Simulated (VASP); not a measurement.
B16As15 (a cell with a defect), 31 atoms in the cell. The cell holds a defect, 31 atoms: a = 8.330 Å, b = 8.330 Å, c = 8.330 Å, α = 109.47°, β = 109.47°, γ = 109.47°. 

- Program: VASP 6.6.1
- Task: single point
- Functional: PBE
- Potentials or basis: VASP PAW PBE potentials, release 64 (B, As)
- Cutoff: 420 eV
- k mesh: 1 × 1 × 1
- Occupations: fermi-dirac, width 0.01 eV
- Spin: no spin polarisation
- Dipole correction: no
- Charge: 3
- Further INCAR settings: LREAL = Auto; ALGO = Normal; EDIFF = 1e-06; NBANDS = 82; NELECT = 120.0

Potentials or basis: VASP PAW PBE potentials, release 64 (B, As).

The run is started by

```console
$ cat potpaw_PBE.64/B/POTCAR potpaw_PBE.64/As/POTCAR > POTCAR
$ mpirun -np 1 vasp_gam > vasp.out
```

Hardware: 1 thread of Intel Xeon 8259CL, with other jobs on the host.

Question: How long does it take, and how much memory?

Answer: It took 2.4 min on 1 thread of Intel Xeon 8259CL, with other jobs on the host, peak memory 0.38 GiB. Counts: scf iterations 14, k points 1.
